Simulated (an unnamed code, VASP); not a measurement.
Two plane-wave programs on NaH

File POSCAR:

```
NaH
1.0
    0.0000000000      2.3975122828      2.3975122828
    2.3975122828      0.0000000000      2.3975122828
    2.3975122828      2.3975122828      0.0000000000
Na H
1 1
Direct
    0.0000000000      0.0000000000      0.0000000000
    0.5000000000      0.5000000000      0.5000000000
```

The input INCAR.step1:

```
SYSTEM = NaH
PREC = Accurate
ENCUT = 520
EDIFF = 1E-5
ISMEAR = 0
SIGMA = 0.01
LREAL = .False.
LASPH = .True.
NELM = 80
ALGO = Normal
ISIF = 2
LWAVE = .True.
LCHARG = .False.
NBANDS = 11
GGA = PE
```

Contents of INCAR.step2:

```
SYSTEM = NaH
PREC = Accurate
ENCUT = 520
EDIFF = 1E-6
ISMEAR = 0
SIGMA = 0.01
LREAL = .False.
LASPH = .True.
NELM = 80
ALGO = Normal
ISIF = 2
LWAVE = .False.
LCHARG = .False.
GGA = PE
LHFCALC = .True.
HFSCREEN = 0.2079
PRECFOCK = Normal
NBANDS = 11
ISTART = 1
```

Contents of KPOINTS:

```
Automatic mesh
0
Gamma
  6 6 6
  0 0 0
```

Input for the unnamed code:

```yaml
crystal:
  lattice:
    - [0.0, 2.3975122828, 2.3975122828]
    - [2.3975122828, 0.0, 2.3975122828]
    - [2.3975122828, 2.3975122828, 0.0]
  atoms:
    - { symbol: Na, position: [0.0, 0.0, 0.0] }
    - { symbol: H, position: [0.5, 0.5, 0.5] }
kpoints:
  mp_grid: { grid: [6, 6, 6] }
  band_path:
    path:
      - [0.0, 0.0, 0.0]
      - [0.5, 0.0, 0.5]
      - [0.625, 0.25, 0.625]
      - [0.375, 0.375, 0.75]
      - [0.5, 0.5, 0.5]
      - [0.5, 0.25, 0.75]
    npoints: 1
hamiltonian:
  xc: hse06
scf:
  occupations: { method: fixed }
  n_extra_bands: 4
output:
  forces: true
  stress: true
  eigenvalues: true
```

Alike in both runs: task single point; functional HSE06; k mesh 6 × 6 × 6; no spin polarisation.

```csv
,VASP,unnamed code
version,VASP 6.6.1,unnamed code
potentials or method,"VASP PAW PBE potentials, release 64 (Na_pv, H)","plane waves, PAW"
plane-wave cutoff (eV),520,420
occupations,"gaussian, width 0.01 eV",fixed
valence electrons in the cell,8,10
```

VASP gave:

* gap on the k mesh at the Fermi level (eV): 4.89
* pressure (GPa): 0.2

Estimate the unnamed code's values.

gap on the k mesh at the Fermi level (eV): 4.90; pressure (GPa): 0.2.

VASP's potentials hold 8 valence electrons a cell and the unnamed code's 10, so a difference there can come from the potentials and not from the codes. The unnamed code's warnings: stress exchange threshold loose, stress scf threshold loose.
